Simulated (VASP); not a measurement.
# Ho4S (R-3m) in VASP: single point with PBE

Aim: the single point of Ho4S with PBE.

All numbers are computed with VASP 6.6.1; they aren't measurements. Logs are shortened: lines on timing, memory, paths and dates and some standing lists are left out, and cuts for length are marked.

### Step 1. The cell of the first run

Symmetry: R-3m, No. 166, trigonal system. Conventional cell: a = 3.642 Å, b = 3.642 Å, c = 36.486 Å, α = 90.00°, β = 90.00°, γ = 120.00°. Within 3.7 Å of Ho (site symmetry 3m) lie 3 S at 2.72 Å and 9 Ho at 3.60 to 3.64 Å. Ho (site symmetry 3m) has 12 Ho at 3.55 to 3.64 Å within 4.7 Å. Within 3.7 Å of S (site symmetry -3m) lie 6 Ho at 2.72 Å and 6 S at 3.64 Å.

The cell was generated, and may not be a known phase.

### Step 2. Single point, PBE

INCAR reads:

```
SYSTEM = Ho4S
PREC = Accurate ; ENCUT = 500
EDIFF = 1E-6 ; ISMEAR = 0
SIGMA = 0.1 ; LREAL = .FALSE.
LASPH = .TRUE. ; NELM = 200
ALGO = Normal ; ISIF = 2
LWAVE = .FALSE. ; LCHARG = .TRUE.
GGA = PE ; LELF = .TRUE.
LVHAR = .TRUE. ; NBANDS = 29
GGA_COMPAT = .FALSE. ; LMAXMIX = 6
```

KPOINTS reads:

```
regular mesh
0
G
  6 6 6
  0 0 0
```

POSCAR reads:

```
Ho4S
1.0
    1.8207692272      1.0512216035     12.1619984722
   -1.8207692272      1.0512216035     12.1619984722
    0.0000000000     -2.1024432069     12.1619984722
Ho S
4 1
Direct
    0.6192066743      0.6192066743      0.6192066743
    0.2058987831      0.2058987831      0.2058987831
    0.7941012169      0.7941012169      0.7941012169
    0.3807933257      0.3807933257      0.3807933257
    0.0000000000      0.0000000000      0.0000000000
```

Potentials or basis: VASP PAW PBE potentials, release 64 (Ho_3, S), 4f in core.

Launch:

```sh
$ cat potpaw_PBE.64/Ho_3/POTCAR potpaw_PBE.64/S/POTCAR > POTCAR
$ mpirun -np 1 vasp_std > vasp.out
```

OUTCAR:

```text
SYSTEM = Ho4S
   PREC = Accurate
   ENCUT = 500
   EDIFF = 1E-6
   ISMEAR = 0
   LREAL = .FALSE.
   LASPH = .TRUE.
   NELM = 200
   ISIF = 2
   GGA = PE

 ion  position               nearest neighbor table
   1  0.619  0.619  0.619-   5 2.72   5 2.72   5 2.72   2 3.60   2 3.60   2 3.60
   2  0.206  0.206  0.206-   3 3.55   3 3.55   3 3.55   1 3.60   1 3.60   1 3.60
   3  0.794  0.794  0.794-   2 3.55   2 3.55   2 3.55   4 3.60   4 3.60   4 3.60
   4  0.381  0.381  0.381-   5 2.72   5 2.72   5 2.72   3 3.60   3 3.60   3 3.60
   5  0.000  0.000  0.000-   1 2.72   1 2.72   4 2.72   4 2.72   1 2.72   4 2.72

  LATTYP: Found a trigonal (rhomboedric) cell.
 ALAT       =    12.3423852750
 COS(alpha) =     0.9564747166

  Lattice vectors:

 A1 = (   1.8207692272,   1.0512216035,  12.1619984722)
 A2 = (  -1.8207692272,   1.0512216035,  12.1619984722)
 A3 = (   0.0000000000,  -2.1024432069,  12.1619984722)

Analysis of symmetry for initial positions (statically):
=====================================================================
 Subroutine PRICEL returns:
 Original cell was already a primitive cell.

 Routine SETGRP: Setting up the symmetry group for a
 trigonal (rhombohedral) supercell.

 Subroutine GETGRP returns: Found 12 space group operations
 (whereof 12 operations were pure point group operations)
 out of a pool of 12 trial point group operations.

The static configuration has the point symmetry D_3d.

Analysis of symmetry for dynamics (positions and initial velocities):
=====================================================================
 Subroutine PRICEL returns:
 Original cell was already a primitive cell.

 Routine SETGRP: Setting up the symmetry group for a
 trigonal (rhombohedral) supercell.

 Subroutine GETGRP returns: Found 12 space group operations
 (whereof 12 operations were pure point group operations)
 out of a pool of 12 trial point group operations.

The dynamic configuration has the point symmetry D_3d.

 Subroutine INISYM returns: Found 12 space group operations
 (whereof 12 operations are pure point group operations),
 and found     1 'primitive' translations

----------------------------------------------------------------------------------------

                                     Primitive cell

  volume of cell :     139.6707

  direct lattice vectors                    reciprocal lattice vectors
     1.820769227  1.051221603 12.161998472     0.274609211  0.158545702  0.027407776
    -1.820769227  1.051221603 12.161998472    -0.274609211  0.158545702  0.027407776
     0.000000000 -2.102443207 12.161998472     0.000000000 -0.317091403  0.027407776

  length of vectors
    12.342385275 12.342385275 12.342385275     0.318273694  0.318273694  0.318273694

  position of ions in fractional coordinates (direct lattice)
     0.619206674  0.619206674  0.619206674
     0.205898783  0.205898783  0.205898783
     0.794101217  0.794101217  0.794101217
     0.380793326  0.380793326  0.380793326
     0.000000000  0.000000000  0.000000000

  ion indices of the primitive-cell ions
   primitive index   ion index
                 1           1
                 2           2
                 3           3
                 4           4
                 5           5

----------------------------------------------------------------------------------------

 KPOINTS: regular mesh

Automatic generation of k-mesh.
 Grid dimensions read from file:
 generate k-points for:    6    6    6

 Generating k-lattice:

  Cartesian coordinates                     Fractional coordinates (reciprocal lattice)
     0.045768202  0.026424284  0.004567963     0.166666667 -0.000000000 -0.000000000
    -0.045768202  0.026424284  0.004567963    -0.000000000  0.166666667 -0.000000000
     0.000000000 -0.052848567  0.004567963     0.000000000  0.000000000  0.166666667

  Length of vectors
     0.053045616  0.053045616  0.053045616

  Shift w.r.t. Gamma in fractional coordinates (k-lattice)
     0.000000000  0.000000000  0.000000000

 Subroutine IBZKPT returns following result:
 ===========================================

 Found     32 irreducible k-points:

 Following reciprocal coordinates:
            Coordinates               Weight
  0.000000  0.000000  0.000000      1.000000
  0.166667 -0.000000  0.000000      6.000000
  0.333333  0.000000 -0.000000      6.000000
  0.500000  0.000000 -0.000000      3.000000
  0.166667  0.166667  0.000000      6.000000
  0.333333  0.166667  0.000000     12.000000
[... 16 lines left out ...]
  0.500000  0.500000  0.166667      6.000000
 -0.333333  0.500000  0.166667     12.000000
 [... further k-points ...]
   k-points           NKPTS =     32   k-points in BZ     NKDIM =     32   number of bands    NBANDS=     29
   number of dos      NEDOS =    301   number of ions     NIONS =      5
   total plane-waves  NPLWV = 729000
   dimension x,y,z NGX =    90 NGY =   90 NGZ =   90
   dimension x,y,z NGXF=   180 NGYF=  180 NGZF=  180
   ions per type =               4   1
   NGX,Y,Z   is equivalent  to a cutoff of  12.12, 12.12, 12.12 a.u.
   NGXF,Y,Z  is equivalent  to a cutoff of  24.25, 24.25, 24.25 a.u.
 SYSTEM =  Ho4S
   PREC   = accura    normal or accurate (medium, high low for compatibility)
   ISTART =      0    job   : 0-new  1-cont  2-samecut
   ICHARG =      2    charge: 1-file 2-atom 10-const
   ISPIN  =      1    spin polarized calculation?
   LNONCOLLINEAR =      F non collinear calculations
   LSORBIT =      F    spin-orbit coupling
   LASPH  =      T    aspherical Exc in radial PAW
   ENCUT  =  500.0 eV  36.75 Ry    6.06 a.u.  22.50 22.50 22.50*2*pi/ulx,y,z
   NELM   =    200;   NELMIN=  2; NELMDL= -5     # of ELM steps
   EDIFF  = 0.1E-05   stopping-criterion for ELM
   LREAL  =      F    real-space projection
   EDIFFG = 0.1E-04   stopping-criterion for IOM
   NSW    =      0    number of steps for IOM
   IBRION =     -1    ionic relax: 0-MD 1-quasi-New 2-CG
   NFREE  =      0    steps in history (QN), initial steepest desc. (CG)
   ISIF   =      2    stress and relaxation
   ISYM   =      2    0-nonsym 1-usesym 2-fastsym
   POTIM  = 0.5000    time-step for ionic-motion
   TEBEG  =    0.0;   TEEND  =   0.0 temperature during run
   PSTRESS=    0.0 pullay stress
   NELECT =      42.0000    total number of electrons
   NUPDOWN=      -1.0000    fix difference up-down
   EMIN   =  10.00;   EMAX   =-10.00  energy-range for DOS
   EFERMI =   0.00;   METHOD = LEGACY
   ISMEAR =     0;   SIGMA  =   0.10  broadening in eV -4-tet -1-fermi 0-gaus
   EFERMI_NEDOS =   21; number of points for ismear=-14 and -15
   IALGO  =     38    algorithm
   IMIX   =      4    mixing-type and parameters
     AMIX     =   0.40;   BMIX     =  1.00
     AMIX_MAG =   1.60;   BMIX_MAG =  1.00
  volume/ion in A,a.u.               =      27.93       188.51
  Fermi-wavevector in a.u.,A,eV,Ry     =   1.096788  2.072629 16.367054  1.202945
  Thomas-Fermi vector in A             =   2.233137
   LORBIT       =      0    0 simple, 1 ext, 2 COOP (PROOUT), +10 PAW based schemes
   GGA     = PE    functional components
   LHFCALC =     F    Hartree Fock is set to
   AEXX    =    0.0000 exact exchange contribution
   IVDW    =     0    specifies the selected vdW correction
   LEPSILON=     F    determine dielectric tensor
   LRPA    =     F    only Hartree local field effects (RPA)
 non-spin polarized calculation
 Gauss-broadening in eV      SIGMA  =   0.10
  energy-cutoff  :      500.00
  volume of cell :      139.67
 maximum number of plane-waves:      3597
   NGX = 45   NGY = 45   NGZ = 45

 number of electron      42.0000000 magnetization

 Free energy of the ion-electron system (eV)
  ---------------------------------------------------
  ext. energy  EPLUGINS =         0.00000000
  ---------------------------------------------------
  free energy    TOTEN  =       -25.89063597 eV

  energy without entropy =      -25.86574598  energy(sigma->0) =      -25.87819097

 E-fermi :   3.7758     XC(G=0):  -9.9631

 val. band max:        3.7676281240   @ k =   0.3333   0.1667   0.0000
 cond. band min:       3.7815128420   @ k =  -0.1667   0.3333   0.1667
 fundamental gap:      0.0138847179
 Fermi energy:         3.7757926260

 k-point     1 :       0.0000    0.0000    0.0000
  band No.  band energies     occupation
      1     -20.7556      2.00000
      2     -20.5674      2.00000
      3     -20.4111      2.00000
      4     -20.3277      2.00000
      5     -20.3277      2.00000
      6     -20.3206      2.00000
[... 21 lines left out ...]
     28       5.5584      0.00000
     29       5.6130      0.00000

 k-point     2 :       0.1667   -0.0000    0.0000
  band No.  band energies     occupation
      1     -20.7156      2.00000
      2     -20.5608      2.00000
      3     -20.4664      2.00000
      4     -20.4296      2.00000
      5     -20.3615      2.00000
      6     -20.3546      2.00000
[... 21 lines left out ...]
     28       5.9925      0.00000
     29       6.1660      0.00000

 k-point     3 :       0.3333    0.0000   -0.0000
  band No.  band energies     occupation
      1     -20.6885      2.00000
      2     -20.6335      2.00000
      3     -20.5948      2.00000
      4     -20.5511      2.00000
      5     -20.4412      2.00000
      6     -20.4049      2.00000
[... 21 lines left out ...]
     28       6.3607      0.00000
     29       6.7115      0.00000

 k-point     4 :       0.5000    0.0000   -0.0000
  band No.  band energies     occupation
      1     -20.7698      2.00000
      2     -20.7218      2.00000
      3     -20.5906      2.00000
      4     -20.5735      2.00000
      5     -20.4839      2.00000
      6     -20.4293      2.00000
[... 21 lines left out ...]
     28       6.9917      0.00000
     29       7.1043      0.00000

 k-point     5 :       0.1667    0.1667    0.0000
  band No.  band energies     occupation
      1     -20.7156      2.00000
      2     -20.5618      2.00000
      3     -20.4622      2.00000
      4     -20.4327      2.00000
      5     -20.3609      2.00000
      6     -20.3548      2.00000
[... 21 lines left out ...]
     28       6.0745      0.00000
     29       6.3080      0.00000
[... 510 lines left out ...]
     28       6.4573      0.00000
     29       6.5368      0.00000

 k-point    22 :      -0.1667    0.3333    0.1667
  band No.  band energies     occupation
      1     -20.7161      2.00000
      2     -20.6742      2.00000
      3     -20.5831      2.00000
      4     -20.5498      2.00000
      5     -20.4855      2.00000
      6     -20.4733      2.00000
[... 21 lines left out ...]
     28       6.2875      0.00000
     29       6.7521      0.00000

 k-point    23 :       0.5000    0.5000    0.1667
  band No.  band energies     occupation
      1     -20.6897      2.00000
      2     -20.6351      2.00000
      3     -20.6005      2.00000
      4     -20.5357      2.00000
      5     -20.4375      2.00000
      6     -20.4056      2.00000
[... 21 lines left out ...]
     28       6.4432      0.00000
     29       6.5482      0.00000

 k-point    24 :      -0.3333    0.5000    0.1667
  band No.  band energies     occupation
      1     -20.7173      2.00000
      2     -20.6702      2.00000
      3     -20.5865      2.00000
      4     -20.5516      2.00000
      5     -20.4915      2.00000
      6     -20.4763      2.00000
[... 21 lines left out ...]
     28       6.3970      0.00000
     29       6.5822      0.00000

 [... further k-points ...]
[... 5 lines left out ...]
  --------------------------------------------------------------------------------------
  -------------------------------------------------------------------------------------
  Total        0.1570740      0.1570740      0.0279810      0.0000000      0.0000000      0.0000000
  in kB        1.8018127      1.8018127      0.3209733      0.0000000      0.0000000      0.0000000
  external PRESSURE =       1.3081996 kB  Pullay stress =       0.0000000 kB

 VOLUME and BASIS-vectors are now :
 -----------------------------------------------------------------------------
  energy-cutoff  :      500.00
  volume of cell :      139.67
      direct lattice vectors                 reciprocal lattice vectors
     1.820769227  1.051221603 12.161998472     0.274609211  0.158545702  0.027407776
    -1.820769227  1.051221603 12.161998472    -0.274609211  0.158545702  0.027407776
     0.000000000 -2.102443207 12.161998472     0.000000000 -0.317091403  0.027407776

 POSITION                                       TOTAL-FORCE (eV/Angst)
 -----------------------------------------------------------------------------------
      0.00000      0.00000     22.59237         0.000000     -0.000000     -0.025543
      0.00000      0.00000      7.51242         0.000000     -0.000000     -0.010127
      0.00000      0.00000     28.97357         0.000000      0.000000      0.010127
      0.00000      0.00000     13.89362         0.000000      0.000000      0.025543
      0.00000      0.00000      0.00000         0.000000      0.000000      0.000000
 -----------------------------------------------------------------------------------
    total drift:                               -0.000000      0.000000     -0.000000

  FREE ENERGIE OF THE ION-ELECTRON SYSTEM (eV)
  ---------------------------------------------------
  free  energy   TOTEN  =       -25.8906359717 eV

  energy  without entropy=      -25.8657459758  energy(sigma->0) =      -25.87819097
```

Run time: 14 min. Hardware: 1 thread of Intel Xeon 6975P-C (Granite Rapids), shared host; peak memory 1.3 GiB.

What came out:

| Item | Value |
| --- | --- |
| Free energy | -25.8906 eV |
| Pressure | 0.1 GPa |
| Largest force | 0.026 eV/Å |
| Band gap on the k mesh | zero (bands 21 and 22 overlap by 0.67 eV) |

Forces in eV/Å, atoms in the order of the input:
```
Ho   0.000  0.000 -0.026
Ho   0.000  0.000 -0.010
Ho   0.000  0.000  0.010
Ho   0.000  0.000  0.026
S    0.000  0.000  0.000
```

Caveat: spin-orbit coupling is left out, which moves the levels of the heavy elements; the 4f electrons are frozen in the core, so they carry no moment and show no levels; the run has no spin polarisation. Spin polarisation is off, so any magnetic state and its effect on volume and gap are missing.
